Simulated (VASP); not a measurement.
A run of VASP 6.6.1 is set up as follows.

Contents of INCAR:

```
PREC = Accurate ; ENCUT = 400
EDIFF = 1E-8 ; ISMEAR = -1
SIGMA = 0.05 ; LREAL = F
LASPH = T ; NELM = 200
ALGO = Normal ; ISIF = 2
LWAVE = F ; LCHARG = F
LNONCOLLINEAR = T ; MAGMOM = 0 0 0
LORBIT = 11 ; LSORBIT = T
GGA_COMPAT = F ; LORBMOM = T
LMAXMIX = 4 ; GGA = PE
LEFG = T ; NBANDS = 23
```

File KPOINTS:

```
Automatic mesh
0
Gamma
  14 14 14
```

POSCAR

```
Ti
1.0
    0.0000000000      2.0564785073      2.0564785073
    2.0564785073      0.0000000000      2.0564785073
    2.0564785073      2.0564785073      0.0000000000
Ti
1
Direct
    0.0000000000      0.0000000000      0.0000000000
```

Potentials or basis: VASP PAW PBE potentials, release 64 (Ti_sv).

The run is started by

```bash
$ cat potpaw_PBE.64/Ti_sv/POTCAR > POTCAR
$ mpirun -np 1 vasp_ncl > vasp.out
```

(1) Estimate the pressure.

(2) Estimate the net moment.

Results:

(1) -1.0 GPa.

(2) 0.00 μB per cell.

Caveat: without QUAD_EFG the Cq values of the log hold for a quadrupole moment of 1 mb, not for the nuclei.

Cost: the VASP run behind this took 73 s on one MPI rank of Intel Xeon 6975P-C. The host was shared, so the time is rough.
